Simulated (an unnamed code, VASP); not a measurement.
RuRh2: VASP beside the unnamed code

```xyz
3
Lattice="3.3836 0.0000 0.0000 -1.6918 2.9303 0.0000 0.0000 0.0000 3.6534" Properties=species:S:1:pos:R:3 pbc="T T T"
Ru    0.0000    0.0000    0.0000
Rh    0.0000    1.9535    1.8267
Rh    1.6918    0.9768    1.8267
```

Alike in both runs: task relaxation of cell and atoms; functional PBE; k mesh 6 × 6 × 6; occupations gaussian, width 0.1 eV; no spin polarisation.

|  | VASP | unnamed code |
| --- | --- | --- |
| version | VASP 6.6.1 | unnamed code |
| potentials or method | VASP PAW PBE potentials, release 64 (Ru_pv, Rh_pv), cutoff 600 eV | scalar-relativistic, plane waves, PAW |
| valence electrons in the cell | 44 | 50 |

```tsv
	VASP	unnamed code	unnamed code less VASP
gap on the k mesh at the Fermi level, each at its own relaxed structure (eV)	none	none	-
relaxed volume (Å³/atom)	14.26	14.29	+0.037
relaxed cell length with the largest relative difference (Å)	4.299	4.307	+0.0080
```

A gap of «none» marks a metal or a gap that the smearing closes. VASP's potentials hold 44 valence electrons a cell and the unnamed code's 50, so a difference there can come from the potentials and not from the codes.

Noted on VASP's run: the volume moved by over 15 %.

Time and hardware:

- unnamed code: 42 s of wall time on 1 thread of an Intel Xeon Platinum 8259CL (Skylake/Cascade Lake), started by `dft run input.yaml --threads 1 --pin off --max-ram 2560MiB --backend cpu --events-out ev --progress --plain --runs-dir out`.

Each time is that of a single run on a shared host, so it is rough. The unnamed code's time covers its whole relaxation, of 15 steps. The unnamed code was a development build. These times show the scale of the cost.
